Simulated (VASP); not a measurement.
# Co in VASP: single point with PBE

Aim: the single point of Co with PBE.

Everything below comes from runs of VASP 6.6.1. Logs are shortened: lines on timing, memory, paths and dates and some standing lists are left out, and cuts for length are marked.

### 1 The cell of the first run

The cell holds a slab with vacuum, 7 atoms: a = 2.540 Å, b = 2.540 Å, c = 25.774 Å, α = 90.00°, β = 90.00°, γ = 90.00°.

### 2 Single point, PBE

Contents of INCAR:

```
SYSTEM = Co
PREC = Accurate
ENCUT = 510
EDIFF = 1E-6
ISMEAR = -1
SIGMA = 0.05
LREAL = .False.
LASPH = .True.
NELM = 120
ALGO = Normal
ISIF = 2
LWAVE = .False.
LCHARG = .True.
LDIPOL = .True.
IDIPOL = 3
DIPOL = 0.5 0.5 0.500
GGA = PE
LELF = .True.
LVHAR = .True.
LVACPOTAV = .True.
NBANDS = 68
GGA_COMPAT = .False.
NELMDL = -8
```

Contents of KPOINTS:

```
regular mesh
0
Gamma
  10 10 1
  0 0 0
```

Contents of POSCAR:

```
Co
1.0
    2.5395032940      0.0000000000      0.0000000000
    0.0000000000      2.5395032940      0.0000000000
    0.0000000000      0.0000000000     25.7742000000
Co
7
Direct
    0.5000000000      0.5000000000      0.2909886631
    0.0000000000      0.0000000000      0.3606591087
    0.5000000000      0.5000000000      0.4303295544
    0.0000000000      0.0000000000      0.5000000000
    0.5000000000      0.5000000000      0.5696704456
    0.0000000000      0.0000000000      0.6393408913
    0.5000000000      0.5000000000      0.7090113369
```

Potentials or basis: VASP PAW PBE potentials, release 64 (Co_sv).

Launch:

```bash
> cat potpaw_PBE.64/Co_sv/POTCAR > POTCAR
> mpirun -np 1 vasp_std > vasp.out
```

OUTCAR:

```text
SYSTEM = Co
   PREC = Accurate
   ENCUT = 510
   EDIFF = 1E-6
   ISMEAR = -1
   LREAL = .False.
   LASPH = .True.
   NELM = 120
   ISIF = 2
   GGA = PE
   NELMDL = -8

 ion  position               nearest neighbor table
   1  0.500  0.500  0.291-
   2  0.000  0.000  0.361-
   3  0.500  0.500  0.430-
   4  0.000  0.000  0.500-
   5  0.500  0.500  0.570-
   6  0.000  0.000  0.639-
   7  0.500  0.500  0.709-

  LATTYP: Found a simple tetragonal cell.
 ALAT       =     2.5395032940
 C/A-ratio  =    10.1493075677

  Lattice vectors:

 A1 = (   2.5395032940,   0.0000000000,   0.0000000000)
 A2 = (   0.0000000000,   2.5395032940,   0.0000000000)
 A3 = (   0.0000000000,   0.0000000000,  25.7742000000)

Analysis of symmetry for initial positions (statically):
=====================================================================
 Subroutine PRICEL returns:
 Original cell was already a primitive cell.

 Routine SETGRP: Setting up the symmetry group for a
 simple tetragonal supercell.

 Subroutine GETGRP returns: Found 16 space group operations
 (whereof 16 operations were pure point group operations)
 out of a pool of 16 trial point group operations.

The static configuration has the point symmetry D_4h.

Analysis of symmetry for dynamics (positions and initial velocities):
=====================================================================
 Subroutine PRICEL returns:
 Original cell was already a primitive cell.

 Routine SETGRP: Setting up the symmetry group for a
 simple tetragonal supercell.

 Subroutine GETGRP returns: Found 16 space group operations
 (whereof 16 operations were pure point group operations)
 out of a pool of 16 trial point group operations.

The dynamic configuration has the point symmetry D_4h.

 Subroutine INISYM returns: Found 16 space group operations
 (whereof 16 operations are pure point group operations),
 and found     1 'primitive' translations

----------------------------------------------------------------------------------------

                                     Primitive cell

  volume of cell :     166.2198

  direct lattice vectors                    reciprocal lattice vectors
     2.539503294  0.000000000  0.000000000     0.393777792  0.000000000  0.000000000
     0.000000000  2.539503294  0.000000000     0.000000000  0.393777792  0.000000000
     0.000000000  0.000000000 25.774200000     0.000000000  0.000000000  0.038798488

  length of vectors
     2.539503294  2.539503294 25.774200000     0.393777792  0.393777792  0.038798488

  position of ions in fractional coordinates (direct lattice)
     0.500000000  0.500000000  0.290988663
     0.000000000  0.000000000  0.360659109
     0.500000000  0.500000000  0.430329554
     0.000000000  0.000000000  0.500000000
     0.500000000  0.500000000  0.569670446
     0.000000000  0.000000000  0.639340891
     0.500000000  0.500000000  0.709011337

  ion indices of the primitive-cell ions
   primitive index   ion index
                 1           1
                 2           2
                 3           3
                 4           4
                 5           5
                 6           6
                 7           7

----------------------------------------------------------------------------------------

 KPOINTS: regular mesh

Automatic generation of k-mesh.
 Grid dimensions read from file:
 generate k-points for:   10   10    1

 Generating k-lattice:

  Cartesian coordinates                     Fractional coordinates (reciprocal lattice)
     0.039377779  0.000000000  0.000000000     0.100000000  0.000000000  0.000000000
     0.000000000  0.039377779  0.000000000     0.000000000  0.100000000  0.000000000
     0.000000000  0.000000000  0.038798488     0.000000000  0.000000000  1.000000000

  Length of vectors
     0.039377779  0.039377779  0.038798488

  Shift w.r.t. Gamma in fractional coordinates (k-lattice)
     0.000000000  0.000000000  0.000000000

 Subroutine IBZKPT returns following result:
 ===========================================

 Found     21 irreducible k-points:

 Following reciprocal coordinates:
            Coordinates               Weight
  0.000000  0.000000  0.000000      1.000000
  0.100000  0.000000  0.000000      4.000000
  0.200000  0.000000  0.000000      4.000000
  0.300000  0.000000  0.000000      4.000000
  0.400000  0.000000  0.000000      4.000000
  0.500000  0.000000  0.000000      2.000000
[... 13 lines left out ...]
  0.500000  0.400000  0.000000      4.000000
  0.500000  0.500000  0.000000      1.000000
   k-points           NKPTS =     21   k-points in BZ     NKDIM =     21   number of bands    NBANDS=     68
   number of dos      NEDOS =    301   number of ions     NIONS =      7
   total plane-waves  NPLWV =  76800
   dimension x,y,z NGX =    20 NGY =   20 NGZ =  192
   dimension x,y,z NGXF=    40 NGYF=   40 NGZF=  384
   ions per type =               7
   NGX,Y,Z   is equivalent  to a cutoff of  13.09, 13.09, 12.38 a.u.
   NGXF,Y,Z  is equivalent  to a cutoff of  26.19, 26.19, 24.77 a.u.
 SYSTEM =  Co
   PREC   = accura    normal or accurate (medium, high low for compatibility)
   ISTART =      0    job   : 0-new  1-cont  2-samecut
   ICHARG =      2    charge: 1-file 2-atom 10-const
   ISPIN  =      1    spin polarized calculation?
   LNONCOLLINEAR =      F non collinear calculations
   LSORBIT =      F    spin-orbit coupling
   LASPH  =      T    aspherical Exc in radial PAW
   ENCUT  =  510.0 eV  37.48 Ry    6.12 a.u.   4.68  4.68 47.46*2*pi/ulx,y,z
   NELM   =    120;   NELMIN=  2; NELMDL= -8     # of ELM steps
   EDIFF  = 0.1E-05   stopping-criterion for ELM
   LREAL  =      F    real-space projection
   EDIFFG = 0.1E-04   stopping-criterion for IOM
   NSW    =      0    number of steps for IOM
   IBRION =     -1    ionic relax: 0-MD 1-quasi-New 2-CG
   NFREE  =      0    steps in history (QN), initial steepest desc. (CG)
   ISIF   =      2    stress and relaxation
   ISYM   =      2    0-nonsym 1-usesym 2-fastsym
   POTIM  = 0.5000    time-step for ionic-motion
   TEBEG  =    0.0;   TEEND  =   0.0 temperature during run
   PSTRESS=    0.0 pullay stress
   NELECT =     119.0000    total number of electrons
   NUPDOWN=      -1.0000    fix difference up-down
   EMIN   =  10.00;   EMAX   =-10.00  energy-range for DOS
   EFERMI =   0.00;   METHOD = LEGACY
   ISMEAR =    -1;   SIGMA  =   0.05  broadening in eV -4-tet -1-fermi 0-gaus
   EFERMI_NEDOS =   21; number of points for ismear=-14 and -15
   IALGO  =     38    algorithm
   IMIX   =      4    mixing-type and parameters
     AMIX     =   0.40;   BMIX     =  1.00
     AMIX_MAG =   1.60;   BMIX_MAG =  1.00
  volume/ion in A,a.u.               =      23.75       160.24
  Fermi-wavevector in a.u.,A,eV,Ry     =   1.464523  2.767547 29.182156  2.144828
  Thomas-Fermi vector in A             =   2.580489
   LORBIT       =      0    0 simple, 1 ext, 2 COOP (PROOUT), +10 PAW based schemes
   GGA     = PE    functional components
   LHFCALC =     F    Hartree Fock is set to
   AEXX    =    0.0000 exact exchange contribution
   IVDW    =     0    specifies the selected vdW correction
   LEPSILON=     F    determine dielectric tensor
   LRPA    =     F    only Hartree local field effects (RPA)
 non-spin polarized calculation
  energy-cutoff  :      510.00
  volume of cell :      166.22
 maximum number of plane-waves:      4409
 NGX is ok and might be reduce to    20

 dipolmoment           0.000000      0.000000     -0.000000 electrons x Angstroem

 number of electron     118.9999714 magnetization

 dipolmoment           0.000000      0.000000      0.000000 electrons x Angstroem

 Free energy of the ion-electron system (eV)
  ---------------------------------------------------
  ext. energy  EPLUGINS =         0.00000000
  ---------------------------------------------------
  free energy    TOTEN  =       -45.33853725 eV

  energy without entropy =      -45.17298766  energy(sigma->0) =      -45.25576245

 E-fermi :   2.8212     XC(G=0):  -7.3864

 val. band max:        2.8174762635   @ k =   0.2000   0.0000   0.0000
 cond. band min:       2.8218779572   @ k =   0.3000   0.0000   0.0000
 fundamental gap:      0.0044016938
 Fermi energy:         2.8212222516

 k-point     1 :       0.0000    0.0000    0.0000
  band No.  band energies     occupation
      1     -92.1204      2.00000
      2     -92.1097      2.00000
      3     -92.0922      2.00000
      4     -92.0809      2.00000
      5     -92.0718      2.00000
      6     -91.7008      2.00000
[... 60 lines left out ...]
     67       3.2569      0.00033
     68       3.2573      0.00033

 k-point     2 :       0.1000    0.0000    0.0000
  band No.  band energies     occupation
      1     -92.1178      2.00000
      2     -92.1077      2.00000
      3     -92.0909      2.00000
      4     -92.0802      2.00000
      5     -92.0717      2.00000
      6     -91.6995      2.00000
[... 60 lines left out ...]
     67       3.2550      0.00034
     68       3.6170      0.00000

 k-point     3 :       0.2000    0.0000    0.0000
  band No.  band energies     occupation
      1     -92.1110      2.00000
      2     -92.1023      2.00000
      3     -92.0873      2.00000
      4     -92.0785      2.00000
      5     -92.0715      2.00000
      6     -91.6961      2.00000
[... 1267 lines left out ...]
     67       6.7782      0.00000
     68       8.0684      0.00000

 k-point    21 :       0.5000    0.5000    0.0000
  band No.  band energies     occupation
      1     -92.0715      2.00000
      2     -92.0714      2.00000
      3     -92.0660      2.00000
      4     -92.0633      2.00000
      5     -92.0633      2.00000
      6     -91.6734      2.00000
[... 60 lines left out ...]
     67       7.1913      0.00000
     68       8.7321      0.00000

------------------------ aborting loop because EDIFF is reached ----------------------------------------

  FORCE on cell =-STRESS in cart. coord.  units (eV):
  Direction    XX          YY          ZZ          XY          YZ          ZX
  --------------------------------------------------------------------------------------
  -------------------------------------------------------------------------------------
  Total      -14.7736598    -14.7736598    -12.4909406      0.0000000      0.0000000      0.0000000
  in kB     -142.4019447   -142.4019447   -120.3990252      0.0000000      0.0000000      0.0000000
  external PRESSURE =    -135.0676382 kB  Pullay stress =       0.0000000 kB

 VOLUME and BASIS-vectors are now :
 -----------------------------------------------------------------------------
  energy-cutoff  :      510.00
  volume of cell :      166.22
      direct lattice vectors                 reciprocal lattice vectors
     2.539503294  0.000000000  0.000000000     0.393777792  0.000000000  0.000000000
     0.000000000  2.539503294  0.000000000     0.000000000  0.393777792  0.000000000
     0.000000000  0.000000000 25.774200000     0.000000000  0.000000000  0.038798488

 POSITION                                       TOTAL-FORCE (eV/Angst)
 -----------------------------------------------------------------------------------
      1.26975      1.26975      7.50000         0.000000     -0.000000      1.336578
      0.00000      0.00000      9.29570         0.000000     -0.000000     -0.460728
      1.26975      1.26975     11.09140        -0.000000      0.000000     -0.008376
      0.00000      0.00000     12.88710         0.000000     -0.000000      0.000000
      1.26975      1.26975     14.68280         0.000000      0.000000      0.008376
      0.00000      0.00000     16.47850         0.000000     -0.000000      0.460728
      1.26975      1.26975     18.27420         0.000000     -0.000000     -1.336578
 -----------------------------------------------------------------------------------
    total drift:                               -0.000000      0.000000      0.000000

  FREE ENERGIE OF THE ION-ELECTRON SYSTEM (eV)
  ---------------------------------------------------
  free  energy   TOTEN  =       -45.3385372510 eV

  energy  without entropy=      -45.1729876588  energy(sigma->0) =      -45.25576245

 vacuum level on the upper side and lower side of the slab         7.768         7.768
```

Wall time 11 min (1 thread of Intel Xeon Platinum 8559C (Emerald Rapids), shared host); peak memory 0.35 GiB.

Results:

```yaml
Free_energy: -45.3385 eV
Largest_force: 1.337 eV/Å
Band_gap_on_the_k_mesh: zero (an odd number of electrons rules out a gap without spin polarisation)
```

Forces on the atoms (eV/Å):
```
Co   0.000  0.000  1.337
Co   0.000  0.000 -0.461
Co   0.000  0.000 -0.008
Co   0.000  0.000  0.000
Co   0.000  0.000  0.008
Co   0.000  0.000  0.461
Co   0.000  0.000 -1.337
```

Levels at points of the mesh, in eV from the Fermi level:
```csv
k point,band 56,band 57,band 58,band 59,band 60,band 61,band 62,band 63
"(0.00, 0.00, 0.00)",-0.45,-0.34,-0.18,-0.08,-0.08,-0.01,0.00,0.16
"(0.50, 0.00, 0.00)",-0.36,-0.22,-0.04,0.07,0.20,0.21,0.23,0.29
"(0.50, 0.50, 0.00)",0.25,0.47,0.47,0.47,0.49,0.49,0.77,0.77
```

Caveat: the run has no spin polarisation.
